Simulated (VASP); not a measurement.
# SiO2 (P3_221) in VASP: a series of runs

SiO2 is run at these levels: PBE; tasks: relaxation of shape and atoms at fixed volume.

All numbers are computed with VASP 6.6.1; they aren't measurements. Logs are shortened: lines on timing, memory, paths and dates and some standing lists are left out, and cuts for length are marked.

## 1. The cell of the first run

The structure is trigonal, space group P3_221 (No. 154). The conventional cell has a = 4.913 Å, b = 4.913 Å, c = 5.405 Å, α = 90.00°, β = 90.00°, γ = 120.00°. Si (site symmetry 2) has 4 O at 1.61 Å within 2.1 Å. Within 2.1 Å of O (site symmetry 1) lie 2 Si at 1.61 Å.

## 2. Relaxation of shape and atoms at fixed volume, PBE (12.55 Å³/atom)

File INCAR:

```
ALGO = Normal ; EDIFF = 1E-7
EDIFFG = -0.01 ; ENCUT = 600
GGA = PE ; GGA_COMPAT = False
IBRION = 2 ; ISIF = 4
ISMEAR = 0 ; LASPH = True
LCHARG = False ; LREAL = False
LWAVE = False ; NELM = 120
NELMIN = 4 ; NSW = 50
PREC = Accurate ; SIGMA = 0.02
```

File KPOINTS:

```
k-points
0
Gamma
  6 6 4
```

File POSCAR:

```
SiO2
1.0
    4.9125806839      0.0000000000      0.0000000000
   -2.4562903420      4.2544196703      0.0000000000
    0.0000000000      0.0000000000      5.4045155556
Si O
3 6
Direct
    0.0000000000      0.4707084027      0.3333333333
    0.5292915973      0.5292915973      0.0000000000
    0.4707084027      0.0000000000      0.6666666667
    0.1461254658      0.7338344736      0.5472781418
    0.5877090078      0.8538745342      0.8806114751
    0.2661655264      0.4122909922      0.2139448084
    0.4122909922      0.2661655264      0.7860551916
    0.8538745342      0.5877090078      0.1193885249
    0.7338344736      0.1461254658      0.4527218582
```

Potentials or basis: VASP PAW PBE potentials, release 64 (Si, O).

On the command line:

```
$ cat potpaw_PBE.64/Si/POTCAR potpaw_PBE.64/O/POTCAR > POTCAR
$ mpirun -np 1 vasp_std > vasp.out
```

OUTCAR:

```text
EDIFF = 1E-7
   EDIFFG = -0.01
   ENCUT = 600
   GGA = PE
   IBRION = 2
   ISIF = 4
   ISMEAR = 0
   LASPH = True
   LREAL = False
   NELM = 120
   NELMIN = 4
   NSW = 50
   PREC = Accurate

 ion  position               nearest neighbor table
   1  0.000  0.471  0.333-   9 1.61   6 1.61   8 1.61   4 1.61   2 3.06   2 3.06   3 3.06   3 3.06

   2  0.529  0.529  0.000-   5 1.61   8 1.61   7 1.61   6 1.61   3 3.06   3 3.06   1 3.06   1 3.06

   3  0.471  0.000  0.667-   4 1.61   7 1.61   5 1.61   9 1.61   2 3.06   2 3.06   1 3.06   1 3.06

   4  0.146  0.734  0.547-   3 1.61   1 1.61
   5  0.588  0.854  0.881-   2 1.61   3 1.61
   6  0.266  0.412  0.214-   1 1.61   2 1.61
   7  0.412  0.266  0.786-   3 1.61   2 1.61
   8  0.854  0.588  0.119-   2 1.61   1 1.61
   9  0.734  0.146  0.453-   1 1.61   3 1.61

  LATTYP: Found a hexagonal cell.
 ALAT       =     4.9125806839
 C/A-ratio  =     1.1001377694

  Lattice vectors:

 A1 = (   4.9125806839,   0.0000000000,   0.0000000000)
 A2 = (  -2.4562903420,   4.2544196703,   0.0000000000)
 A3 = (   0.0000000000,   0.0000000000,   5.4045155556)

Analysis of symmetry for initial positions (statically):
=====================================================================
 Subroutine PRICEL returns:
 Original cell was already a primitive cell.

 Routine SETGRP: Setting up the symmetry group for a
 hexagonal supercell.

 Subroutine GETGRP returns: Found  6 space group operations
 (whereof  2 operations were pure point group operations)
 out of a pool of 24 trial point group operations.

The static configuration has the point symmetry C_2 .
 The point group associated with its full space group is D_3 .

Analysis of symmetry for dynamics (positions and initial velocities):
=====================================================================
 Subroutine PRICEL returns:
 Original cell was already a primitive cell.

 Routine SETGRP: Setting up the symmetry group for a
 hexagonal supercell.

 Subroutine GETGRP returns: Found  6 space group operations
 (whereof  2 operations were pure point group operations)
 out of a pool of 24 trial point group operations.

The dynamic configuration has the point symmetry C_2 .
 The point group associated with its full space group is D_3 .

 Subroutine INISYM returns: Found  6 space group operations
 (whereof  2 operations are pure point group operations),
 and found     1 'primitive' translations

----------------------------------------------------------------------------------------

                                     Primitive cell

  volume of cell :     112.9553

  direct lattice vectors                    reciprocal lattice vectors
     4.912580684  0.000000000  0.000000000     0.203558998  0.117524842  0.000000000
    -2.456290342  4.254419670  0.000000000     0.000000000  0.235049684  0.000000000
     0.000000000  0.000000000  5.404515556     0.000000000  0.000000000  0.185030460

  length of vectors
     4.912580684  4.912580684  5.404515556     0.235049684  0.235049684  0.185030460

  position of ions in fractional coordinates (direct lattice)
     0.000000000  0.470708403  0.333333333
     0.529291597  0.529291597  0.000000000
     0.470708403  0.000000000  0.666666667
     0.146125466  0.733834474  0.547278142
     0.587709008  0.853874534  0.880611475
     0.266165526  0.412290992  0.213944808
     0.412290992  0.266165526  0.786055192
     0.853874534  0.587709008  0.119388525
     0.733834474  0.146125466  0.452721858

  ion indices of the primitive-cell ions
   primitive index   ion index
                 1           1
                 2           2
                 3           3
                 4           4
                 5           5
                 6           6
                 7           7
                 8           8
                 9           9

----------------------------------------------------------------------------------------

 KPOINTS: k-points

Automatic generation of k-mesh.
 Grid dimensions read from file:
 generate k-points for:    6    6    4

 Generating k-lattice:

  Cartesian coordinates                     Fractional coordinates (reciprocal lattice)
     0.033926500  0.019587474  0.000000000     0.166666667  0.000000000  0.000000000
     0.000000000  0.039174947  0.000000000     0.000000000  0.166666667  0.000000000
     0.000000000  0.000000000  0.046257615     0.000000000  0.000000000  0.250000000

  Length of vectors
     0.039174947  0.039174947  0.046257615

  Shift w.r.t. Gamma in fractional coordinates (k-lattice)
     0.000000000  0.000000000  0.000000000

 Subroutine IBZKPT returns following result:
 ===========================================

 Found     24 irreducible k-points:

 Following reciprocal coordinates:
            Coordinates               Weight
  0.000000  0.000000  0.000000      1.000000
  0.166667 -0.000000  0.000000      6.000000
  0.333333 -0.000000  0.000000      6.000000
  0.500000 -0.000000  0.000000      3.000000
  0.166667  0.166667  0.000000      6.000000
  0.333333  0.166667  0.000000     12.000000
[... 16 lines left out ...]
  0.333333  0.166667  0.500000     12.000000
  0.333333  0.333333  0.500000      2.000000
   k-points           NKPTS =     24   k-points in BZ     NKDIM =     24   number of bands    NBANDS=     29
   number of dos      NEDOS =    301   number of ions     NIONS =      9
   total plane-waves  NPLWV =  76800
   dimension x,y,z NGX =    40 NGY =   40 NGZ =   48
   dimension x,y,z NGXF=    80 NGYF=   80 NGZF=   96
   ions per type =               3   6
   NGX,Y,Z   is equivalent  to a cutoff of  13.54, 13.54, 14.77 a.u.
   NGXF,Y,Z  is equivalent  to a cutoff of  27.07, 27.07, 29.53 a.u.
 SYSTEM =  unknown system
   PREC   = accura    normal or accurate (medium, high low for compatibility)
   ISTART =      0    job   : 0-new  1-cont  2-samecut
   ICHARG =      2    charge: 1-file 2-atom 10-const
   ISPIN  =      1    spin polarized calculation?
   LNONCOLLINEAR =      F non collinear calculations
   LSORBIT =      F    spin-orbit coupling
   LASPH  =      T    aspherical Exc in radial PAW
   ENCUT  =  600.0 eV  44.10 Ry    6.64 a.u.   9.81  9.81 10.79*2*pi/ulx,y,z
   NELM   =    120;   NELMIN=  4; NELMDL= -5     # of ELM steps
   EDIFF  = 0.1E-06   stopping-criterion for ELM
   LREAL  =      F    real-space projection
   EDIFFG = -.1E-01   stopping-criterion for IOM
   NSW    =     50    number of steps for IOM
   IBRION =      2    ionic relax: 0-MD 1-quasi-New 2-CG
   NFREE  =      1    steps in history (QN), initial steepest desc. (CG)
   ISIF   =      4    stress and relaxation
   ISYM   =      2    0-nonsym 1-usesym 2-fastsym
   POTIM  = 0.5000    time-step for ionic-motion
   TEBEG  =    0.0;   TEEND  =   0.0 temperature during run
   PSTRESS=    0.0 pullay stress
   NELECT =      48.0000    total number of electrons
   NUPDOWN=      -1.0000    fix difference up-down
   EMIN   =  10.00;   EMAX   =-10.00  energy-range for DOS
   EFERMI =   0.00;   METHOD = LEGACY
   ISMEAR =     0;   SIGMA  =   0.02  broadening in eV -4-tet -1-fermi 0-gaus
   EFERMI_NEDOS =   21; number of points for ismear=-14 and -15
   IALGO  =     38    algorithm
   IMIX   =      4    mixing-type and parameters
     AMIX     =   0.40;   BMIX     =  1.00
     AMIX_MAG =   1.60;   BMIX_MAG =  1.00
  volume/ion in A,a.u.               =      12.55        84.70
  Fermi-wavevector in a.u.,A,eV,Ry     =   1.230797  2.325868 20.610928  1.514860
  Thomas-Fermi vector in A             =   2.365631
   LORBIT       =      0    0 simple, 1 ext, 2 COOP (PROOUT), +10 PAW based schemes
   GGA     = PE    functional components
   LHFCALC =     F    Hartree Fock is set to
   AEXX    =    0.0000 exact exchange contribution
   IVDW    =     0    specifies the selected vdW correction
   LEPSILON=     F    determine dielectric tensor
   LRPA    =     F    only Hartree local field effects (RPA)
 conjugate gradient relaxation of ions
 non-spin polarized calculation
 Gauss-broadening in eV      SIGMA  =   0.02
  energy-cutoff  :      600.00
  volume of cell :      112.96
 maximum number of plane-waves:      3783
 NGX is ok and might be reduce to    40
   NGX = 19   NGY = 19   NGZ = 21

--------------------------------------- Ionic step        1  -------------------------------------------

 number of electron      48.0000007 magnetization

 Free energy of the ion-electron system (eV)
  ---------------------------------------------------
  ext. energy  EPLUGINS =         0.00000000
  ---------------------------------------------------
  free energy    TOTEN  =       -71.04800305 eV

  energy without entropy =      -71.04800305  energy(sigma->0) =      -71.04800305

------------------------ aborting loop because EDIFF is reached ----------------------------------------

  FORCE on cell =-STRESS in cart. coord.  units (eV):
  Direction    XX          YY          ZZ          XY          YZ          ZX
  --------------------------------------------------------------------------------------
  -------------------------------------------------------------------------------------
  Total        5.0643078      5.0643078      5.1613708     -0.0000000      0.0000000      0.0000000
  in kB       71.8329798     71.8329798     73.2097367     -0.0000000      0.0000000      0.0000000
  external PRESSURE =      72.2918988 kB  Pullay stress =       0.0000000 kB
[... 110 lines left out ...]
  FREE ENERGIE OF THE ION-ELECTRON SYSTEM (eV)
  ---------------------------------------------------
  free  energy   TOTEN  =       -71.0836329226 eV

  energy  without entropy=      -71.0836329226  energy(sigma->0) =      -71.08363292

[... ionic steps 4 to 10 ...]

--------------------------------------- Ionic step       11  -------------------------------------------

 number of electron      47.9999991 magnetization

------------------------ aborting loop because EDIFF is reached ----------------------------------------

  FORCE on cell =-STRESS in cart. coord.  units (eV):
  Direction    XX          YY          ZZ          XY          YZ          ZX
  --------------------------------------------------------------------------------------
  -------------------------------------------------------------------------------------
  Total        1.6280649      1.6280649      1.4922262     -0.0000000     -0.0000000     -0.0000000
  in kB       23.0927420     23.0927420     21.1659838     -0.0000000     -0.0000000     -0.0000000
  external PRESSURE =      22.4504893 kB  Pullay stress =       0.0000000 kB
[... 71 lines left out ...]
  energy  without entropy=      -71.1022144302  energy(sigma->0) =      -71.10221443

--------------------------------------- Ionic step       13  -------------------------------------------

 number of electron      47.9999992 magnetization

 Free energy of the ion-electron system (eV)
  ---------------------------------------------------
  ext. energy  EPLUGINS =         0.00000000
  ---------------------------------------------------
  free energy    TOTEN  =       -71.10222969 eV

  energy without entropy =      -71.10222969  energy(sigma->0) =      -71.10222969

 E-fermi :   1.2582     XC(G=0):  -9.2603

 val. band max:        1.1175864780   @ k =   0.3333   0.3333   0.0000
 cond. band min:       6.9711282165   @ k =   0.0000   0.0000   0.0000
 fundamental gap:      5.8535417385
 Fermi energy:         1.2581896510

 k-point     1 :       0.0000    0.0000    0.0000
  band No.  band energies     occupation
      1     -18.2059      2.00000
      2     -16.7028      2.00000
      3     -16.7028      2.00000
      4     -16.0518      2.00000
      5     -16.0518      2.00000
      6     -16.0457      2.00000
[... 793 lines left out ...]
  FREE ENERGIE OF THE ION-ELECTRON SYSTEM (eV)
  ---------------------------------------------------
  free  energy   TOTEN  =       -71.1022296880 eV

  energy  without entropy=      -71.1022296880  energy(sigma->0) =      -71.10222969

 reached required accuracy - stopping structural energy minimisation
```

Wall time 18 min (1 thread of Oxide Virtual Turin-like, shared host); peak memory 0.26 GiB.

What came out:

```
Free energy                  : -71.1022 eV
Energy gained by relaxing    : 6.0 meV/atom
Ionic steps                  : 13
Pressure after relaxing      : 2.2 GPa
Largest force after relaxing : 0.005 eV/Å
Band gap on the k mesh       : 5.85 eV (least direct gap 6.13 eV)
```

Forces on the atoms (eV/Å):
```
Si   0.003 -0.004  0.000
Si   0.003  0.004  0.000
Si  -0.005  0.000  0.000
O    0.000  0.002 -0.003
O    0.001 -0.001 -0.003
O   -0.002  0.000 -0.003
O    0.000 -0.002  0.003
O   -0.002  0.000  0.003
O    0.001  0.001  0.003
```

Step by step:
| step | energy change (eV) | largest force (eV/Å) | pressure (GPa) | volume (Å³) |
| --- | --- | --- | --- | --- |
| 1 | 0.0000 | 0.3360 | 7.23 | 112.96 |
| 2 | -0.0253 | 0.1899 | 5.66 | 112.96 |
| 3 | -0.0356 | 0.1341 | 3.81 | 112.96 |
| 4 | -0.0430 | 0.1038 | 3.42 | 112.96 |
| 5 | -0.0524 | 0.0908 | 2.21 | 112.96 |
| 6 | -0.0459 | 0.4046 | 2.19 | 112.96 |
| 7 | -0.0530 | 0.0758 | 2.19 | 112.96 |
| 8 | -0.0541 | 0.0113 | 2.27 | 112.96 |
| 9 | -0.0541 | 0.0101 | 2.26 | 112.96 |
| 10 | -0.0542 | 0.0170 | 2.25 | 112.96 |
| 11 | -0.0542 | 0.0195 | 2.25 | 112.96 |
| 12 | -0.0542 | 0.0112 | 2.24 | 112.96 |
| 13 | -0.0542 | 0.0051 | 2.23 | 112.96 |

Final structure:
```xyz
9
Lattice="4.9066 0.0000 0.0000 -2.4533 4.2493 0.0000 0.0000 0.0000 5.4176" Properties=species:S:1:pos:R:3 pbc="T T T"
Si    3.7650    1.9774    1.8059
Si    1.3117    2.2719    0.0000
Si   -0.1700    4.2493    3.6117
O    -1.1163    3.0798    3.0031
O     0.7720    3.6761    4.8089
O     0.3443    1.7426    1.1972
O     1.3370    1.1695    4.2204
O     2.7976    2.5066    0.6087
O     3.2253    0.5732    2.4146
```

A k mesh can miss the band edges.

[end of part 1 of 2]
